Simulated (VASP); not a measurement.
Set up this calculation in VASP 6.6.1, as the native input.

* Task: single point
* Functional: PBE
* Dispersion: D3(BJ)
* Potentials or basis: VASP PAW PBE potentials, release 64 (Ga_d, P)
* Cutoff: 400 eV
* k mesh: 9 × 9 × 1
* Occupations: gaussian, width 0.05 eV
* Spin: no spin polarisation
* Dipole correction: yes
* Further INCAR settings: ALGO = Normal; EDIFF = 1e-06; NBANDS = 26; NELMDL = -8

The structure of GaP lies in POSCAR:

```
GaP
1.0
    3.8812078748      0.0000000000      0.0000000000
   -1.9406039374      3.3612246170      0.0000000000
    0.0000000000      0.0000000000     18.2936109799
Ga P
2 2
Direct
    0.3333333333      0.6666666667      0.2676784532
    1.0000000000      0.0000000000      0.5714350760
    0.6666666667      0.3333333333      0.2459875202
    0.6666666667      0.3333333333      0.5497441430
```

This cell differs from its parent crystal: layers slid over each other.

The input as run:

INCAR

```
PREC = Accurate
ENCUT = 400
EDIFF = 1E-6
ISMEAR = 0
SIGMA = 0.05
LREAL = False
LASPH = True
NELM = 120
ALGO = Normal
ISIF = 2
LWAVE = False
LCHARG = False
LDIPOL = True
IDIPOL = 3
DIPOL = 0.5 0.5 0.409
GGA = PE
IVDW = 12
NBANDS = 26
GGA_COMPAT = False
NELMDL = -8
```

KPOINTS

```
regular mesh
0
Gamma
  9 9 1
```

Potentials or basis: VASP PAW PBE potentials, release 64 (Ga_d, P).

The run is started by

```bash
$ cat potpaw_PBE.64/Ga_d/POTCAR potpaw_PBE.64/P/POTCAR > POTCAR
$ mpirun -np 1 vasp_std > vasp.out
```

Results of the run:

| Property | Result |
| --- | --- |
| Largest force | 0.032 eV/Å |
| Band gap on the k mesh | 0.98 eV (least direct gap 1.40 eV) |
| Dispersion energy per atom | -0.146 eV |

Caveat: the cell differs from its parent crystal (layers slid over each other).

Wall time 83 s on 1 thread of Intel Xeon 8481C, with other jobs on the host, peak memory 0.31 GiB.
